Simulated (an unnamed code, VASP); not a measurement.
One calculation of GeH4, two programs

```
CELL_PARAMETERS angstrom
12.00000 0.00000 0.00000
0.00000 12.50000 0.00000
0.00000 0.00000 13.00000
ATOMIC_POSITIONS crystal
Ge 0.50000 0.50000 0.50000
H 0.57385 0.57089 0.56817
H 0.57385 0.42911 0.43183
H 0.42615 0.57089 0.43183
H 0.42615 0.42911 0.56817
```

Alike in both runs: functional PBE; k mesh 1 × 1 × 1; occupations gaussian, width 0.05 eV; no spin polarisation.

The unnamed code relaxed the structure, and its values are those at the end. VASP's run is a single point on that final structure, the one shown.

|  | VASP | unnamed code |
| --- | --- | --- |
| version | VASP 6.6.1 | unnamed code |
| potentials or method | VASP PAW PBE potentials, release 64 (Ge_d, H) | scalar-relativistic, plane waves, PAW |
| plane-wave cutoff (eV) | 410 | 420 |
| valence electrons in the cell | 18 | 18 |

```csv
,VASP,unnamed code,unnamed code less VASP
gap on the k mesh at the Fermi level (eV),7.47,7.46,-0.004
rms of the force components (eV/Å),0.014,0.000,-0.0135
```

Cost of the runs:

- unnamed code: 3.3 s of wall time on 6 threads of an Intel Xeon 6975P-C (Granite Rapids), started by `dft run input.yaml --threads 6 --pin off --max-ram 12288MiB --backend cpu --events-out ev --progress --plain --runs-dir out`.

Each time is that of a single run on a host shared with other jobs, which can slow it. The unnamed code's time covers its whole relaxation, of 3 steps. The unnamed code was a development build.
